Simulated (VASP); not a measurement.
A run of VASP 6.6.1:

Contents of INCAR:

```
PREC     = Accurate       # precision mode
ENCUT    = 420            # plane-wave cutoff, eV
EDIFF    = 1E-6           # SCF threshold, eV
ISMEAR   = 0              # smearing method
SIGMA    = 0.1            # smearing width, eV
LREAL    = F              # projectors in reciprocal space
LASPH    = T              # aspherical terms in the spheres
NELM     = 120            # most SCF steps
ALGO     = Normal         # electronic algorithm
ISIF     = 2              # what is computed and relaxed
LWAVE    = F              # write WAVECAR
LCHARG   = F              # write CHGCAR
GGA      = PE             # functional
ISYM     = 0            
NBANDS   = 54             # bands
GGA_COMPAT= F
```

KPOINTS

```
Automatic mesh
0
Gamma
  3 3 3
```

Contents of POSCAR:

```
ReB2
1.0
    4.0492617188     -0.5027886327      0.0450877725
   -0.4924736805      5.0443869978     -0.0150179668
   -0.0212702895     -0.0543510306      5.6087610821
Re B
4 8
Direct
    0.7569273983      0.2405249931      0.3406070171
    0.3598010526      0.6696419235      0.4631120800
    0.6351625521      0.0519148777      0.7975795086
    0.5464056771      0.5505324927      0.9598778889
    0.1065090067      0.7752132684      0.8234555000
    0.2996392718      0.2433605630      0.5314242544
    0.8821493215      0.8163214439      0.5419885163
    0.0509961101      0.6296667195      0.1381563062
    0.8695709043      0.9247039407      0.1038083615
    0.1794969015      0.0016225762      0.3054042317
    0.1762107738      0.1642849812      0.8784224520
    0.0201054576      0.4140457549      0.7317550399
```

Potentials or basis: VASP PAW PBE potentials, release 64 (Re_sv_GW, B).

The run is started by

```sh
$ cat potpaw_PBE.64/Re_sv_GW/POTCAR potpaw_PBE.64/B/POTCAR > POTCAR
$ mpirun -np 1 vasp_std > vasp.out
```

Hardware: 1 thread of AMD EPYC 9R45 96-Core Processor (Zen 5) (shared host).

Q: How long does it take, and how much memory?

A: It took 54 s on 1 thread of AMD EPYC 9R45 96-Core Processor (Zen 5), on a shared host, peak memory 0.18 GiB. Counts: scf iterations 19, k points 14.
